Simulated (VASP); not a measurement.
# In6As (R-3) in VASP: further runs, part 3 of 3

VASP 6.6.1. The steps go on from the part before.

## Step 4: Single point, PBE (30.08 Å³/atom)

This run uses another cell than the first one, of 30.08 Å³/atom.

INCAR

```
SYSTEM = In6As
  PREC = Accurate
  ENCUT = 500
  EDIFF = 1E-6
  ISMEAR = 0
  SIGMA = 0.1
  LREAL = .FALSE.
  LASPH = .TRUE.
  NELM = 120
  ALGO = Normal
  ISIF = 2
  LWAVE = .FALSE.
  LCHARG = .FALSE.
  GGA = PE
  NBANDS = 50
  GGA_COMPAT = .FALSE.
```

KPOINTS

```
regular mesh
0
G
  6 6 6
  0 0 0
```

POSCAR

```
In6As
1.0
    3.2899699032      1.8994650093      5.6159911326
   -3.2899699032      1.8994650093      5.6159911326
    0.0000000000     -3.7989300185      5.6159911326
In As
6 1
Direct
    0.2916374233      0.9199037879      0.5265094099
    0.5265094099      0.2916374233      0.9199037879
    0.0800962121      0.4734905901      0.7083625767
    0.4734905901      0.7083625767      0.0800962121
    0.7083625767      0.0800962121      0.4734905901
    0.9199037879      0.5265094099      0.2916374233
    0.0000000000      0.0000000000      0.0000000000
```

Potentials or basis: VASP PAW PBE potentials, release 64 (In_d, As).

Started as:

```
cat potpaw_PBE.64/In_d/POTCAR potpaw_PBE.64/As/POTCAR > POTCAR
mpirun -np 1 vasp_std > vasp.out
```

OUTCAR:

```text
SYSTEM = In6As
   PREC = Accurate
   ENCUT = 500
   EDIFF = 1E-6
   ISMEAR = 0
   LREAL = .FALSE.
   LASPH = .TRUE.
   NELM = 120
   ISIF = 2
   GGA = PE

 ion  position               nearest neighbor table
   1  0.292  0.920  0.527-   7 2.92   5 3.32   4 3.39   3 3.39   6 3.49   2 3.49   6 3.62   2 3.62
                             5 3.67   3 3.87   4 3.87
   2  0.527  0.292  0.920-   7 2.92   4 3.32   3 3.39   5 3.39   6 3.49   1 3.49   1 3.62   6 3.62
                             4 3.67   5 3.87   3 3.87
   3  0.080  0.473  0.708-   7 2.92   6 3.32   2 3.39   1 3.39   5 3.49   4 3.49   5 3.62   4 3.62
                             6 3.67   1 3.87   2 3.87
   4  0.473  0.708  0.080-   7 2.92   2 3.32   6 3.39   1 3.39   3 3.49   5 3.49   5 3.62   3 3.62
                             2 3.67   1 3.87   6 3.87
   5  0.708  0.080  0.473-   7 2.92   1 3.32   2 3.39   6 3.39   3 3.49   4 3.49   3 3.62   4 3.62
                             1 3.67   6 3.87   2 3.87
   6  0.920  0.527  0.292-   7 2.92   3 3.32   4 3.39   5 3.39   1 3.49   2 3.49   1 3.62   2 3.62
                             3 3.67   5 3.87   4 3.87
   7  0.000  0.000  0.000-   2 2.92   4 2.92   1 2.92   5 2.92   3 2.92   6 2.92

  LATTYP: Found a trigonal (rhomboedric) cell.
 ALAT       =     6.7802083808
 COS(alpha) =     0.5291010060

  Lattice vectors:

 A1 = (   3.2899699032,   1.8994650093,   5.6159911326)
 A2 = (  -3.2899699032,   1.8994650093,   5.6159911326)
 A3 = (   0.0000000000,  -3.7989300185,   5.6159911326)

Analysis of symmetry for initial positions (statically):
=====================================================================
 Subroutine PRICEL returns:
 Original cell was already a primitive cell.

 Routine SETGRP: Setting up the symmetry group for a
 trigonal (rhombohedral) supercell.

 Subroutine GETGRP returns: Found  6 space group operations
 (whereof  6 operations were pure point group operations)
 out of a pool of 12 trial point group operations.

The static configuration has the point symmetry S_6 .

Analysis of symmetry for dynamics (positions and initial velocities):
=====================================================================
 Subroutine PRICEL returns:
 Original cell was already a primitive cell.

 Routine SETGRP: Setting up the symmetry group for a
 trigonal (rhombohedral) supercell.

 Subroutine GETGRP returns: Found  6 space group operations
 (whereof  6 operations were pure point group operations)
 out of a pool of 12 trial point group operations.

The dynamic configuration has the point symmetry S_6 .

 Subroutine INISYM returns: Found  6 space group operations
 (whereof  6 operations are pure point group operations),
 and found     1 'primitive' translations

----------------------------------------------------------------------------------------

                                     Primitive cell

  volume of cell :     210.5721

  direct lattice vectors                    reciprocal lattice vectors
     3.289969903  1.899465009  5.615991133     0.151977074  0.087744005  0.059354320
    -3.289969903  1.899465009  5.615991133    -0.151977074  0.087744005  0.059354320
     0.000000000 -3.798930019  5.615991133     0.000000000 -0.175488009  0.059354320

[... 53 lines left out ...]
  0.500000 -0.000000  0.000000      3.000000
  0.166667  0.166667  0.000000      6.000000
  0.333333  0.166667  0.000000      6.000000
[... 16 lines left out ...]
  0.333333  0.333333  0.166667      6.000000
  0.500000  0.333333  0.166667      6.000000
 [... further k-points ...]
   k-points           NKPTS =     40   k-points in BZ     NKDIM =     40   number of bands    NBANDS=     50
   number of dos      NEDOS =    301   number of ions     NIONS =      7
   total plane-waves  NPLWV = 125000
   dimension x,y,z NGX =    50 NGY =   50 NGZ =   50
   dimension x,y,z NGXF=   100 NGYF=  100 NGZF=  100
   ions per type =               6   1
   NGX,Y,Z   is equivalent  to a cutoff of  12.26, 12.26, 12.26 a.u.
   NGXF,Y,Z  is equivalent  to a cutoff of  24.52, 24.52, 24.52 a.u.
 SYSTEM =  In6As
   PREC   = accura    normal or accurate (medium, high low for compatibility)
   ISTART =      0    job   : 0-new  1-cont  2-samecut
   ICHARG =      2    charge: 1-file 2-atom 10-const
   ISPIN  =      1    spin polarized calculation?
   LNONCOLLINEAR =      F non collinear calculations
   LSORBIT =      F    spin-orbit coupling
   LASPH  =      T    aspherical Exc in radial PAW
   ENCUT  =  500.0 eV  36.75 Ry    6.06 a.u.  12.36 12.36 12.36*2*pi/ulx,y,z
   NELM   =    120;   NELMIN=  2; NELMDL= -5     # of ELM steps
   EDIFF  = 0.1E-05   stopping-criterion for ELM
   LREAL  =      F    real-space projection
   EDIFFG = 0.1E-04   stopping-criterion for IOM
   NSW    =      0    number of steps for IOM
   IBRION =     -1    ionic relax: 0-MD 1-quasi-New 2-CG
   NFREE  =      0    steps in history (QN), initial steepest desc. (CG)
   ISIF   =      2    stress and relaxation
   ISYM   =      2    0-nonsym 1-usesym 2-fastsym
   POTIM  = 0.5000    time-step for ionic-motion
   TEBEG  =    0.0;   TEEND  =   0.0 temperature during run
   PSTRESS=    0.0 pullay stress
   NELECT =      83.0000    total number of electrons
   NUPDOWN=      -1.0000    fix difference up-down
   EMIN   =  10.00;   EMAX   =-10.00  energy-range for DOS
   EFERMI =   0.00;   METHOD = LEGACY
   ISMEAR =     0;   SIGMA  =   0.10  broadening in eV -4-tet -1-fermi 0-gaus
   EFERMI_NEDOS =   21; number of points for ismear=-14 and -15
   IALGO  =     38    algorithm
   IMIX   =      4    mixing-type and parameters
     AMIX     =   0.40;   BMIX     =  1.00
     AMIX_MAG =   1.60;   BMIX_MAG =  1.00
  volume/ion in A,a.u.               =      30.08       203.00
  Fermi-wavevector in a.u.,A,eV,Ry     =   1.200330  2.268294 19.603158  1.440791
  Thomas-Fermi vector in A             =   2.336169
   LORBIT       =      0    0 simple, 1 ext, 2 COOP (PROOUT), +10 PAW based schemes
   GGA     = PE    functional components
   LHFCALC =     F    Hartree Fock is set to
   AEXX    =    0.0000 exact exchange contribution
   IVDW    =     0    specifies the selected vdW correction
   LEPSILON=     F    determine dielectric tensor
   LRPA    =     F    only Hartree local field effects (RPA)
 non-spin polarized calculation
 Gauss-broadening in eV      SIGMA  =   0.10
  energy-cutoff  :      500.00
  volume of cell :      210.57
 maximum number of plane-waves:      5366
 NGX is ok and might be reduce to    50

 number of electron      83.0000003 magnetization

 Free energy of the ion-electron system (eV)
  ---------------------------------------------------
  ext. energy  EPLUGINS =         0.00000000
  ---------------------------------------------------
  free energy    TOTEN  =       -19.79312130 eV

  energy without entropy =      -19.77488879  energy(sigma->0) =      -19.78400505

 E-fermi :   5.5665     XC(G=0):  -9.4308

 val. band max:        5.5652025895   @ k =  -0.1667   0.1667   0.1667
 cond. band min:       5.5671619688   @ k =   0.5000   0.5000   0.5000
 fundamental gap:      0.0019593793
 Fermi energy:         5.5664551875

 k-point     1 :       0.0000    0.0000    0.0000
  band No.  band energies     occupation
      1      -9.0720      2.00000
      2      -9.0720      2.00000
      3      -9.0585      2.00000
      4      -9.0527      2.00000
      5      -9.0322      2.00000
      6      -9.0277      2.00000
[... 1261 lines left out ...]
     49       8.8100      0.00000
     50       9.2406      0.00000

 [... further k-points ...]

------------------------ aborting loop because EDIFF is reached ----------------------------------------

  FORCE on cell =-STRESS in cart. coord.  units (eV):
  Direction    XX          YY          ZZ          XY          YZ          ZX
  --------------------------------------------------------------------------------------
  -------------------------------------------------------------------------------------
  Total       -2.9940780     -2.9940780     -3.0066315      0.0000001     -0.0000000      0.0000000
  in kB      -22.7810008    -22.7810008    -22.8765167      0.0000004     -0.0000000      0.0000000
  external PRESSURE =     -22.8128394 kB  Pullay stress =       0.0000000 kB

 VOLUME and BASIS-vectors are now :
 -----------------------------------------------------------------------------
  energy-cutoff  :      500.00
  volume of cell :      210.57
      direct lattice vectors                 reciprocal lattice vectors
     3.289969903  1.899465009  5.615991133     0.151977074  0.087744005  0.059354320
    -3.289969903  1.899465009  5.615991133    -0.151977074  0.087744005  0.059354320
     0.000000000 -3.798930019  5.615991133     0.000000000 -0.175488009  0.059354320

 POSITION                                       TOTAL-FORCE (eV/Angst)
 -----------------------------------------------------------------------------------
     -2.06698      0.30111      9.76088         0.001800      0.003132     -0.003040
      0.77272     -1.94061      9.76088        -0.003613     -0.000007     -0.003040
     -1.29426     -1.63950      7.08710        -0.001812      0.003125      0.003040
     -0.77272      1.94061      7.08710         0.003613      0.000007      0.003040
      2.06698     -0.30111      7.08710        -0.001800     -0.003132      0.003040
      1.29426      1.63950      9.76088         0.001812     -0.003125     -0.003040
      0.00000      0.00000      0.00000        -0.000000      0.000000     -0.000000
 -----------------------------------------------------------------------------------
    total drift:                                0.000000     -0.000000      0.000000

  FREE ENERGIE OF THE ION-ELECTRON SYSTEM (eV)
  ---------------------------------------------------
  free  energy   TOTEN  =       -19.7931213010 eV

  energy  without entropy=      -19.7748887903  energy(sigma->0) =      -19.78400505
```

Run time: 9.6 min. Hardware: 1 thread of Oxide Virtual Turin-like, shared host; peak memory 0.5 GiB.

What came out:

```yaml
Free_energy: -19.7931 eV
Pressure: -2.3 GPa
Largest_force: 0.005 eV/Å
Band_gap_on_the_k_mesh: zero (an odd number of electrons rules out a gap without spin polarisation)
```

Forces on the atoms (eV/Å):
```
In   0.002  0.003 -0.003
In  -0.004  0.000 -0.003
In  -0.002  0.003  0.003
In   0.004  0.000  0.003
In  -0.002 -0.003  0.003
In   0.002 -0.003 -0.003
As   0.000  0.000  0.000
```

Caveat: spin-orbit coupling is left out, which moves the levels of the heavy elements.

## Step 5: Overview

| task | potentials or basis | cell | k mesh | cutoff (eV) | smearing | gap on the mesh (eV) | pressure (GPa) | largest force (eV/Å) |
| --- | --- | --- | --- | --- | --- | --- | --- | --- |
| relaxation of cell and atoms | VASP PAW PBE potentials, release 64 (In_d, As_d) | relaxed from a = 6.710 Å, angles 55.3°, 7 atoms, atomic positions A | 3 × 3 × 3 | 510 | gaussian 0.2 eV | none | -0.3 | 0.07 |
| single point | VASP PAW PBE potentials, release 64 (In_d, As) | a = 6.040 Å, angles 105.5°, 7 atoms, atomic positions B | 3 × 3 × 3 | 500 | gaussian 0.1 eV | none | 0.3 | 0.07 |
| single point | VASP PAW PBE potentials, release 64 (In_d, As) | a = 6.780 Å, angles 58.1°, 7 atoms, atomic positions C | 6 × 6 × 6 | 500 | gaussian 0.1 eV | none | -2.3 | - |

Alike in all rows: level PBE; no spin polarisation.

Caveats: some runs use coarse meshes; spin-orbit coupling is left out, which moves the levels of the heavy elements; the relaxation stopped at a loose force limit of 0.08 eV/Å, so its end isn't a converged minimum (at least some runs).

Total energies depend on the potentials used, so only differences within one code and one set of settings carry meaning.

The gap in the log of VASP goes by the Fermi energy; the results here count the filled bands.